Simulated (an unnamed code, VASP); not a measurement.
Ba: VASP beside the unnamed code

The input INCAR:

```
SYSTEM = Ba
PREC = Accurate ; ENCUT = 520
EDIFF = 1E-6 ; ISMEAR = -1
SIGMA = 0.05 ; LREAL = .False.
LASPH = .True. ; NELM = 100
ALGO = Normal ; ISIF = 2
LWAVE = .False. ; LCHARG = .False.
GGA = PS ; NBANDS = 11
```

The input KPOINTS:

```
Automatic mesh
0
Gamma
  8 8 8
  0 0 0
```

Contents of POSCAR:

```
Ba
1.0
    4.3116140000      0.0000000000      0.0000000000
   -2.1558070000      3.7339670000      0.0000000000
    0.0000000000      0.0000000000      3.9134130000
Ba
1
Direct
    0.0000000000      0.0000000000      0.0000000000
```

Input for the unnamed code:

```yaml
crystal:
  lattice:
    - [4.311614, 0.0, 0.0]
    - [-2.155807, 3.733967, 0.0]
    - [0.0, 0.0, 3.913413]
  atoms:
    - { symbol: Ba, position: [0.0, 0.0, 0.0] }
kpoints:
  mp_grid:
    grid: [8, 8, 8]
hamiltonian:
  xc: pbesol
  pseudopotentials:
    kind: paw
scf:
  occupations:
    method: fermi_dirac
    width: 0.05
output:
  forces: true
  stress: true
  eigenvalues: true
```

Alike in both runs: task single point; functional PBEsol; k mesh 8 × 8 × 8; occupations fermi-dirac, width 0.05 eV; no spin polarisation.

|  | VASP | unnamed code |
| --- | --- | --- |
| version | VASP 6.6.1 | unnamed code |
| potentials or method | VASP PAW PBE potentials, release 64 (Ba_sv), cutoff 520 eV | plane waves, PAW |
| valence electrons in the cell | 10 | 10 |

The unnamed code gave:

```
gap on the k mesh at the Fermi level (eV)                     : none
pressure (GPa)                                                : -0.7
traceless stress, the component that is largest in VASP (GPa) : 0.42
```

What did VASP give for the same quantities?

gap on the k mesh at the Fermi level (eV): none; pressure (GPa): -0.6; traceless stress, the component that is largest in VASP (GPa): 0.46.

VASP's potentials were made for PBE, not for PBEsol. A gap of «none» marks a metal or a gap that the smearing closes. With one functional, cell and mesh, what is left measures potentials, basis and numerics.

Neither program's run includes spin-orbit coupling.
